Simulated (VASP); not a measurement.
Input of a VASP 6.6.1 run:

The input INCAR:

```
SYSTEM = Ge
PREC = Accurate
ENCUT = 520
EDIFF = 1E-6
ISMEAR = 0
SIGMA = 0.15
LREAL = .FALSE.
LASPH = .TRUE.
NELM = 100
ALGO = Normal
ISIF = 2
LWAVE = .FALSE.
LCHARG = .FALSE.
GGA = PE
NBANDS = 21
```

KPOINTS

```
regular mesh
0
G
  14 14 14
  0 0 0
```

The input POSCAR:

```
Ge
1.0
   -0.1152213909      2.8805347716      2.8805347716
    2.8805347716     -0.1152213909      2.8805347716
    2.7653133807      2.7653133807      0.0000000000
Ge
2
Direct
    0.5000000000      0.5000000000      0.5000000000
    0.7500000000      0.7500000000      0.7500000000
```

Potentials or basis: VASP PAW PBE potentials, release 64 (Ge_d).

Run with:

```bash
$ cat potpaw_PBE.64/Ge_d/POTCAR > POTCAR
$ mpirun -np 1 vasp_std > vasp.out
```

(1) Predict the largest force.

(2) What does it give for the band gap on the k mesh?

(3) What does it give for the pressure?

## Answers

(1) 0.603 eV/Å.

(2) zero (bands 14 and 15 overlap by 0.24 eV).

(3) 0.6 GPa.

Caveat: the cell differs from its parent crystal (engineering shear strain xy -0.0800, normal strain along z +0.0000); semilocal functionals underestimate gaps, and a narrow one can read as zero.

The PBE single point behind this (2 atoms in its input) needed 2.2 min on one MPI rank of Intel Xeon 6975P-C (Granite Rapids). The host was shared, so the time is rough.
